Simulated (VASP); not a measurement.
CrPdS2:

```
Pd S Cr
1.0
     1.70693    3.05675    0.05628
    -1.74882    3.08094    0.01370
     0.09748   -1.96664    6.46538
Pd S Cr
1 2 1
Direct
  0.09279 0.99162 0.99325
  0.20352 0.05576 0.41676
  0.27188 0.25599 0.74654
  0.84364 0.87714 0.55043
```

Base run:

| Property | Result |
| --- | --- |
| Program | VASP 6.6.1 |
| Functional | r2SCAN |
| Potentials or basis | VASP PAW PBE potentials, release 64 (Pd, S, Cr_pv) |
| Cutoff | 520 eV |
| k mesh | 6 × 6 × 3, shifted |
| Occupations | gaussian, width 0.2493 eV |
| Spin | no spin polarisation |
| Hubbard terms | Cr d U = 3.87 eV |

Its results: pressure 8.4 GPa; largest force 6.964 eV/Å.

Problem. The run is repeated on the same cell with these changes: spin from no spin polarisation to collinear spin, ferrimagnetic start; further incar settings from ALGO = Normal; EDIFF = 1e-07; NBANDS = 25 to ALGO = Normal; EDIFF = 1e-06; NBANDS = 29. What comes out?

Solution. Pressure 20.4 GPa; net moment -3.44 μB per cell; site moments Pd -0.01; S +0.15, +0.12; Cr -3.54 μB; largest force 8.062 eV/Å.

Caveats: the PAW data sets were made with another functional, which shifts forces and pressure a little; the stress differs along the axes, from 3 to 16 GPa (at least some runs); U without spin polarisation on a metal has little footing (at least some runs); the stress differs along the axes, from 18 to 24 GPa (at least some runs); a cell with one magnetic atom can't hold antiferromagnetic order, which such compounds often take (at least some runs).

Timing: of two timed runs behind this (r2SCAN+U single point; inputs of 4 atoms), the shorter needed 11 min of wall time and the longer 13 min, on one MPI rank of AMD EPYC 7R13 (Zen 3). Launch command: `mpirun -np 1 vasp_std > vasp.out`. The hosts were shared with other jobs, which can slow a run.
